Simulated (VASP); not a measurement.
Here is a VASP 6.6.1 calculation.

The input INCAR:

```
  PREC = Accurate
  ENCUT = 510
  EDIFF = 1E-6
  ISMEAR = 0
  SIGMA = 0.1
  LREAL = False
  LASPH = True
  NELM = 120
  ALGO = Normal
  ISIF = 2
  LWAVE = False
  LCHARG = True
  GGA = PE
  LELF = True
  LVHAR = True
  NBANDS = 38
  GGA_COMPAT = False
```

File KPOINTS:

```
regular mesh
0
Gamma
  8 8 14
```

POSCAR

```
As
1.0
    5.6701067192      0.0000000000      0.0000000000
    0.0000000000      5.6701067192      0.0000000000
    0.0000000000      0.0000000000      3.5631181162
As
4
Direct
    0.0000000000      0.3535105390      0.5000000000
    0.0000000000      0.6464894610      0.0000000000
    0.3535105390      0.0000000000      0.7500000000
    0.6464894610      0.0000000000      0.2500000000
```

Potentials or basis: VASP PAW PBE potentials, release 64 (As_d).

Run with:

```console
$ cat potpaw_PBE.64/As_d/POTCAR > POTCAR
$ mpirun -np 1 vasp_std > vasp.out
```

Question: Estimate the pressure.

Answer: 0.1 GPa.

Question: Predict the largest force.

Answer: 0.007 eV/Å.

Forces in eV/Å, atoms in the order of the input:
```
As   0.000 -0.007  0.000
As   0.000  0.007  0.000
As  -0.007  0.000  0.000
As   0.007  0.000  0.000
```

Time and hardware: the PBE single point behind this (4 atoms in its input) took 5.3 min on one MPI rank of AMD EPYC 7R13 (Zen 3). The host was shared, so the time is rough.
